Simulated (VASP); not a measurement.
## MgSe: electric field gradients with PBE

Crystal: MgSe.

```
Mg Se
1.0
     4.30590    0.00000    0.00000
    -2.15295    3.72902    0.00000
     0.00000    0.00000    6.81672
Mg Se
2 2
Direct
  0.66667 0.33333 0.49831
  0.33333 0.66667 0.99831
  0.66667 0.33333 0.87669
  0.33333 0.66667 0.37669
```

This cell differs from its parent crystal: equal xx and yy strain of +2 %.

* Program: VASP 6.6.1
* Task: electric field gradients
* Functional: PBE
* Potentials or basis: VASP PAW PBE potentials, release 64 (Mg, Se)
* Cutoff: 520 eV
* k mesh: 7 × 7 × 4
* Occupations: fermi-dirac, width 0.01 eV
* Spin: no spin polarisation
* Dipole correction: no
* Further INCAR settings: ALGO = Normal; EDIFF = 1e-08; NBANDS = 16

```json
{
 "Pressure": "-0.7 GPa",
 "Largest force": "0.128 eV/Å",
 "Band gap on the k mesh": "2.46 eV, direct"
}
```

Forces on the atoms (eV/Å):
```
Mg   0.000  0.000 -0.128
Mg   0.000  0.000 -0.128
Se   0.000  0.000  0.128
Se   0.000  0.000  0.128
```

Stress tensor (GPa, compression positive):
```
-1.23  0.00  0.00
 0.00 -1.23  0.00
 0.00  0.00  0.29
```

Levels at points of the mesh, in eV from the valence-band top:
```tsv
k point	band 6	band 7	band 8	band 9	band 10	band 11
(0.00, 0.00, 0.00)	-0.10	-0.10	0.00	2.46	3.68	6.61
(0.00, 0.00, 0.50)	-0.34	-0.34	-0.34	3.95	3.95	6.81
```

Electric field gradients, principal values (V/Å²):
```tsv
atom	least	middle	greatest (by size)
1 Mg	0.634	0.634	-1.267
2 Mg	0.634	0.634	-1.267
3 Se	4.947	4.948	-9.895
4 Se	4.947	4.948	-9.895
```

Wall time 23 s on 1 thread of Intel(R) Xeon(R) 6975P-C (Granite Rapids), with other jobs on the host, peak memory 0.24 GiB.

Caveat: the cell differs from its parent crystal (equal xx and yy strain of +2 %); without QUAD_EFG the Cq values of the log hold for a quadrupole moment of 1 mb, not for the nuclei.
